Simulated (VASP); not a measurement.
Mn3Si, 4 atoms in the cell. Symmetry: Fm-3m, No. 225, cubic system. The conventional cell has a = 5.722 Å, b = 5.722 Å, c = 5.722 Å, α = 90.00°, β = 90.00°, γ = 90.00°. Within 3.3 Å of Mn (site symmetry m-3m) lie 8 Mn at 2.48 Å and 6 Si at 2.86 Å. Mn (site symmetry -43m) has 10 Mn at 2.48 to 2.86 Å and 4 Si at 2.48 Å within 3.3 Å. Si (site symmetry m-3m) has 14 Mn at 2.48 to 2.86 Å within 3.3 Å. 

* Program: VASP 6.6.1
* Task: single point
* Functional: LDA
* Potentials or basis: VASP PAW LDA potentials, release 64 (Mn_pv, Si)
* Cutoff: 520 eV
* k mesh: 10 × 10 × 10
* Occupations: fermi-dirac, width 0.05 eV
* Spin: collinear spin, ferrimagnetic start
* Starting moments: [2.164, -0.612, -0.612, 0.0] μB
* Fixed moment: 0.94 μB
* Dipole correction: no
* Further INCAR settings: ALGO = Normal; EDIFF = 1e-06; NBANDS = 34

Potentials or basis: VASP PAW LDA potentials, release 64 (Mn_pv, Si).

The run is started by

```bash
$ cat potpaw_LDA.64/Mn_pv/POTCAR potpaw_LDA.64/Si/POTCAR > POTCAR
$ mpirun -np 1 vasp_std > vasp.out
```

Hardware: 1 thread of Intel(R) Xeon(R) 6975P-C (Granite Rapids), with other jobs on the host.

Task: Estimate the wall time of this run.

Result: Wall time 92 s on 1 thread of Intel(R) Xeon(R) 6975P-C (Granite Rapids), on a shared host, peak memory 0.23 GiB. Counts: scf iterations 20, k points 47.
